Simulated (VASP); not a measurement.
# Pb in VASP: single point with PBE

Aim: the single point of Pb with PBE.

Program: VASP 6.6.1. These are calculated values, not measurements. Logs are shortened: lines on timing, memory, paths and dates and some standing lists are left out, and cuts for length are marked.

## Step 1: The cell of the first run

The cell holds a sublattice, 1 atom: a = 4.722 Å, b = 4.722 Å, c = 6.310 Å, α = 111.97°, β = 111.97°, γ = 90.00°.

## Step 2: Single point, PBE

Input file INCAR:

```
SYSTEM = Pb
PREC = Accurate
ENCUT = 400
EDIFF = 1E-6
ISMEAR = 0
SIGMA = 0.1
LREAL = .FALSE.
LASPH = .TRUE.
NELM = 120
ALGO = Normal
ISIF = 2
LWAVE = .FALSE.
LCHARG = .TRUE.
GGA = PE
LELF = .TRUE.
LVHAR = .TRUE.
NBANDS = 13
GGA_COMPAT = .FALSE.
```

Input file KPOINTS:

```
Automatic mesh
0
G
  8 8 8
  0 0 0
```

Input file POSCAR:

```
Pb
1.0
    4.7218560000      0.0000000000      0.0000000000
    0.0000000000      4.7218560000      0.0000000000
   -2.3609280000     -2.3609280000      5.3541420000
Pb
1
Direct
    0.0000000000      0.0000000000      0.0000000000
```

Potentials or basis: VASP PAW PBE potentials, release 64 (Pb_d).

The run is started by

```console
cat potpaw_PBE.64/Pb_d/POTCAR > POTCAR
mpirun -np 1 vasp_std > vasp.out
```

OUTCAR:

```text
SYSTEM = Pb
   PREC = Accurate
   ENCUT = 400
   EDIFF = 1E-6
   ISMEAR = 0
   LREAL = .FALSE.
   LASPH = .TRUE.
   NELM = 120
   ISIF = 2
   GGA = PE

 ion  position               nearest neighbor table
   1  0.000  0.000  0.000-

  LATTYP: Found a body centered tetragonal cell.
 ALAT       =     4.7218560000
 C/A-ratio  =     2.2678124873

  Lattice vectors:

 A1 = (   2.3609280000,  -2.3609280000,  -5.3541420000)
 A2 = (  -2.3609280000,   2.3609280000,  -5.3541420000)
 A3 = (   2.3609280000,   2.3609280000,   5.3541420000)

Analysis of symmetry for initial positions (statically):
=====================================================================
 Subroutine PRICEL returns:
 Original cell was already a primitive cell.

 Routine SETGRP: Setting up the symmetry group for a
 body centered tetragonal supercell.

 Subroutine GETGRP returns: Found 16 space group operations
 (whereof 16 operations were pure point group operations)
 out of a pool of 16 trial point group operations.

The static configuration has the point symmetry D_4h.

Analysis of symmetry for dynamics (positions and initial velocities):
=====================================================================
 Subroutine PRICEL returns:
 Original cell was already a primitive cell.

 Routine SETGRP: Setting up the symmetry group for a
 body centered tetragonal supercell.

 Subroutine GETGRP returns: Found 16 space group operations
 (whereof 16 operations were pure point group operations)
 out of a pool of 16 trial point group operations.

The dynamic configuration has the point symmetry D_4h.

 Subroutine INISYM returns: Found 16 space group operations
 (whereof 16 operations are pure point group operations),
 and found     1 'primitive' translations

----------------------------------------------------------------------------------------

                                     Primitive cell

  volume of cell :     119.3755

  direct lattice vectors                    reciprocal lattice vectors
     4.721856000  0.000000000  0.000000000     0.211781130  0.000000000  0.093385644
     0.000000000  4.721856000  0.000000000     0.000000000  0.211781130  0.093385644
    -2.360928000 -2.360928000  5.354142000     0.000000000  0.000000000  0.186771288

  length of vectors
     4.721856000  4.721856000  6.309896877     0.231456531  0.231456531  0.186771288

  position of ions in fractional coordinates (direct lattice)
     0.000000000  0.000000000  0.000000000

  ion indices of the primitive-cell ions
   primitive index   ion index
                 1           1

----------------------------------------------------------------------------------------

 KPOINTS: Automatic mesh

Automatic generation of k-mesh.
 Grid dimensions read from file:
 generate k-points for:    8    8    8

 Generating k-lattice:

  Cartesian coordinates                     Fractional coordinates (reciprocal lattice)
     0.026472641  0.000000000  0.011673206     0.125000000  0.000000000 -0.000000000
     0.000000000  0.026472641  0.011673206     0.000000000  0.125000000 -0.000000000
     0.000000000  0.000000000  0.023346411     0.000000000  0.000000000  0.125000000

  Length of vectors
     0.028932066  0.028932066  0.023346411

  Shift w.r.t. Gamma in fractional coordinates (k-lattice)
     0.000000000  0.000000000  0.000000000

 Subroutine IBZKPT returns following result:
 ===========================================

 Found     59 irreducible k-points:

 Following reciprocal coordinates:
            Coordinates               Weight
  0.000000  0.000000  0.000000      1.000000
  0.125000  0.000000  0.000000      8.000000
  0.250000  0.000000  0.000000      8.000000
  0.375000  0.000000  0.000000      8.000000
  0.500000  0.000000  0.000000      4.000000
  0.125000  0.125000  0.000000      8.000000
[... 16 lines left out ...]
  0.125000  0.000000  0.125000      8.000000
  0.250000  0.000000  0.125000      8.000000
 [... further k-points ...]
   k-points           NKPTS =     59   k-points in BZ     NKDIM =     59   number of bands    NBANDS=     13
   number of dos      NEDOS =    301   number of ions     NIONS =      1
   total plane-waves  NPLWV =  43008
   dimension x,y,z NGX =    32 NGY =   32 NGZ =   42
   dimension x,y,z NGXF=    64 NGYF=   64 NGZF=   84
   ions per type =               1
   NGX,Y,Z   is equivalent  to a cutoff of  11.27, 11.27, 11.07 a.u.
   NGXF,Y,Z  is equivalent  to a cutoff of  22.53, 22.53, 22.13 a.u.
 SYSTEM =  Pb
   PREC   = accura    normal or accurate (medium, high low for compatibility)
   ISTART =      0    job   : 0-new  1-cont  2-samecut
   ICHARG =      2    charge: 1-file 2-atom 10-const
   ISPIN  =      1    spin polarized calculation?
   LNONCOLLINEAR =      F non collinear calculations
   LSORBIT =      F    spin-orbit coupling
   LASPH  =      T    aspherical Exc in radial PAW
   ENCUT  =  400.0 eV  29.40 Ry    5.42 a.u.   7.70  7.70 10.29*2*pi/ulx,y,z
   NELM   =    120;   NELMIN=  2; NELMDL= -5     # of ELM steps
   EDIFF  = 0.1E-05   stopping-criterion for ELM
   LREAL  =      F    real-space projection
   EDIFFG = 0.1E-04   stopping-criterion for IOM
   NSW    =      0    number of steps for IOM
   IBRION =     -1    ionic relax: 0-MD 1-quasi-New 2-CG
   NFREE  =      0    steps in history (QN), initial steepest desc. (CG)
   ISIF   =      2    stress and relaxation
   ISYM   =      2    0-nonsym 1-usesym 2-fastsym
   POTIM  = 0.5000    time-step for ionic-motion
   TEBEG  =    0.0;   TEEND  =   0.0 temperature during run
   PSTRESS=    0.0 pullay stress
   NELECT =      14.0000    total number of electrons
   NUPDOWN=      -1.0000    fix difference up-down
   EMIN   =  10.00;   EMAX   =-10.00  energy-range for DOS
   EFERMI =   0.00;   METHOD = LEGACY
   ISMEAR =     0;   SIGMA  =   0.10  broadening in eV -4-tet -1-fermi 0-gaus
   EFERMI_NEDOS =   21; number of points for ismear=-14 and -15
   IALGO  =     38    algorithm
   IMIX   =      4    mixing-type and parameters
     AMIX     =   0.40;   BMIX     =  1.00
     AMIX_MAG =   1.60;   BMIX_MAG =  1.00
  volume/ion in A,a.u.               =     119.38       805.59
  Fermi-wavevector in a.u.,A,eV,Ry     =   0.801332  1.514298  8.736746  0.642133
  Thomas-Fermi vector in A             =   1.908799
   LORBIT       =      0    0 simple, 1 ext, 2 COOP (PROOUT), +10 PAW based schemes
   GGA     = PE    functional components
   LHFCALC =     F    Hartree Fock is set to
   AEXX    =    0.0000 exact exchange contribution
   IVDW    =     0    specifies the selected vdW correction
   LEPSILON=     F    determine dielectric tensor
   LRPA    =     F    only Hartree local field effects (RPA)
 non-spin polarized calculation
 Gauss-broadening in eV      SIGMA  =   0.10
  energy-cutoff  :      400.00
  volume of cell :      119.38
 maximum number of plane-waves:      2183
   NGX = 15   NGY = 15   NGZ = 21

 number of electron      14.0000009 magnetization

 Free energy of the ion-electron system (eV)
  ---------------------------------------------------
  ext. energy  EPLUGINS =         0.00000000
  ---------------------------------------------------
  free energy    TOTEN  =        -1.36008551 eV

  energy without entropy =       -1.34527961  energy(sigma->0) =       -1.35268256

 E-fermi :  -0.9151     XC(G=0):  -5.0413

 val. band max:       -0.9256052079   @ k =   0.3750   0.0000   0.2500
 cond. band min:      -0.9094055451   @ k =   0.1250   0.0000   0.1250
 fundamental gap:      0.0161996627
 Fermi energy:        -0.9151425166

 k-point     1 :       0.0000    0.0000    0.0000
  band No.  band energies     occupation
      1     -18.5712      2.00000
      2     -18.5327      2.00000
      3     -18.5327      2.00000
      4     -18.4346      2.00000
      5     -18.4265      2.00000
      6      -9.4292      2.00000
      7      -0.4912      0.00000
      8       0.6190      0.00000
      9       0.6190      0.00000
     10       1.4933      0.00000
     11       4.6049      0.00000
     12       5.2525      0.00000
     13       6.4639      0.00000

 k-point     2 :       0.1250    0.0000    0.0000
  band No.  band energies     occupation
      1     -18.5708      2.00000
      2     -18.5331      2.00000
      3     -18.5327      2.00000
      4     -18.4334      2.00000
      5     -18.4269      2.00000
      6      -9.3998      2.00000
      7      -0.5389      0.00000
      8       0.0205      0.00000
      9       0.6524      0.00000
     10       1.9925      0.00000
     11       4.7474      0.00000
     12       5.4181      0.00000
     13       5.7258      0.00000

 k-point     3 :       0.2500    0.0000    0.0000
  band No.  band energies     occupation
      1     -18.5698      2.00000
      2     -18.5341      2.00000
      3     -18.5326      2.00000
      4     -18.4305      2.00000
      5     -18.4278      2.00000
      6      -9.3260      2.00000
      7      -0.9288      1.15299
      8      -0.4783      0.00000
      9       0.7365      0.00000
     10       2.6181      0.00000
     11       4.4661      0.00000
     12       5.1509      0.00000
     13       6.8090      0.00000

 k-point     4 :       0.3750    0.0000    0.0000
  band No.  band energies     occupation
      1     -18.5689      2.00000
      2     -18.5350      2.00000
      3     -18.5325      2.00000
      4     -18.4287      2.00000
      5     -18.4275      2.00000
      6      -9.2482      2.00000
      7      -1.4984      2.00000
      8      -0.5356      0.00000
      9       0.8267      0.00000
     10       2.8330      0.00000
     11       4.5211      0.00000
     12       5.4079      0.00000
     13       6.8285      0.00000

 k-point     5 :       0.5000    0.0000    0.0000
  band No.  band energies     occupation
      1     -18.5685      2.00000
      2     -18.5354      2.00000
      3     -18.5325      2.00000
      4     -18.4291      2.00000
      5     -18.4263      2.00000
      6      -9.2146      2.00000
      7      -1.7110      2.00000
      8      -0.5438      0.00000
      9       0.8661      0.00000
     10       2.7744      0.00000
     11       4.9796      0.00000
     12       5.3923      0.00000
     13       6.7509      0.00000
[... 257 lines left out ...]
 k-point    22 :       0.0000    0.0000    0.1250
  band No.  band energies     occupation
      1     -18.5711      2.00000
      2     -18.5327      2.00000
      3     -18.5327      2.00000
      4     -18.4346      2.00000
      5     -18.4265      2.00000
      6      -9.4231      2.00000
      7      -0.7341      0.01048
      8       0.6008      0.00000
      9       0.6008      0.00000
     10       1.8474      0.00000
     11       4.4751      0.00000
     12       5.1342      0.00000
     13       6.8395      0.00000

 k-point    23 :       0.1250    0.0000    0.1250
  band No.  band energies     occupation
      1     -18.5707      2.00000
      2     -18.5331      2.00000
      3     -18.5327      2.00000
      4     -18.4334      2.00000
      5     -18.4269      2.00000
      6      -9.3891      2.00000
      7      -0.9094      0.93534
      8       0.0537      0.00000
      9       0.6210      0.00000
     10       2.5069      0.00000
     11       4.4939      0.00000
     12       5.3373      0.00000
     13       6.2073      0.00000

 k-point    24 :       0.2500    0.0000    0.1250
  band No.  band energies     occupation
      1     -18.5698      2.00000
      2     -18.5340      2.00000
      3     -18.5326      2.00000
      4     -18.4305      2.00000
      5     -18.4278      2.00000
      6      -9.3149      2.00000
      7      -1.0891      1.98614
      8      -0.6360      0.00008
      9       0.7039      0.00000
     10       3.0880      0.00000
     11       4.4593      0.00000
     12       5.5217      0.00000
     13       6.9010      0.00000

 [... further k-points ...]

------------------------ aborting loop because EDIFF is reached ----------------------------------------

  FORCE on cell =-STRESS in cart. coord.  units (eV):
  Direction    XX          YY          ZZ          XY          YZ          ZX
  --------------------------------------------------------------------------------------
  -------------------------------------------------------------------------------------
  Total       -2.1570216     -2.1570216     -0.8628992      0.0000000      0.0000000     -0.0000000
  in kB      -28.9500764    -28.9500764    -11.5812459      0.0000000      0.0000000     -0.0000000
  external PRESSURE =     -23.1604663 kB  Pullay stress =       0.0000000 kB

 VOLUME and BASIS-vectors are now :
 -----------------------------------------------------------------------------
  energy-cutoff  :      400.00
  volume of cell :      119.38
      direct lattice vectors                 reciprocal lattice vectors
     4.721856000  0.000000000  0.000000000     0.211781130  0.000000000  0.093385644
     0.000000000  4.721856000  0.000000000     0.000000000  0.211781130  0.093385644
    -2.360928000 -2.360928000  5.354142000     0.000000000  0.000000000  0.186771288

 POSITION                                       TOTAL-FORCE (eV/Angst)
 -----------------------------------------------------------------------------------
      0.00000      0.00000      0.00000        -0.000000     -0.000000      0.000000
 -----------------------------------------------------------------------------------
    total drift:                                0.000000      0.000000      0.000000

  FREE ENERGIE OF THE ION-ELECTRON SYSTEM (eV)
  ---------------------------------------------------
  free  energy   TOTEN  =        -1.3600855103 eV

  energy  without entropy=       -1.3452796068  energy(sigma->0) =       -1.35268256
```

Wall time 46 s (1 thread of Intel Xeon Platinum 8375C at 2.90GHz (Ice Lake), shared host); peak memory 0.22 GiB.

Results:

```yaml
Free_energy: -1.3601 eV
Pressure: -2.3 GPa
Band_gap_on_the_k_mesh: zero (band 7 reaches -0.44 eV, above the bottom of band 8 at -1.19 eV)
```

Levels at points of the mesh, in eV from the Fermi level:
```tsv
k point	band 4	band 5	band 6	band 7	band 8	band 9	band 10	band 11
(0.00, 0.00, 0.00)	-17.52	-17.51	-8.51	0.42	1.53	1.53	2.41	5.52
(0.50, 0.00, 0.00)	-17.51	-17.51	-8.30	-0.80	0.37	1.78	3.69	5.89
(0.50, 0.50, 0.00)	-17.52	-17.50	-8.12	-0.37	-0.17	0.71	3.83	4.64
(0.00, 0.00, 0.50)	-17.52	-17.51	-8.47	-0.65	1.42	1.42	3.93	5.61
```

Caveat: spin-orbit coupling is left out, which moves the levels of the heavy elements.
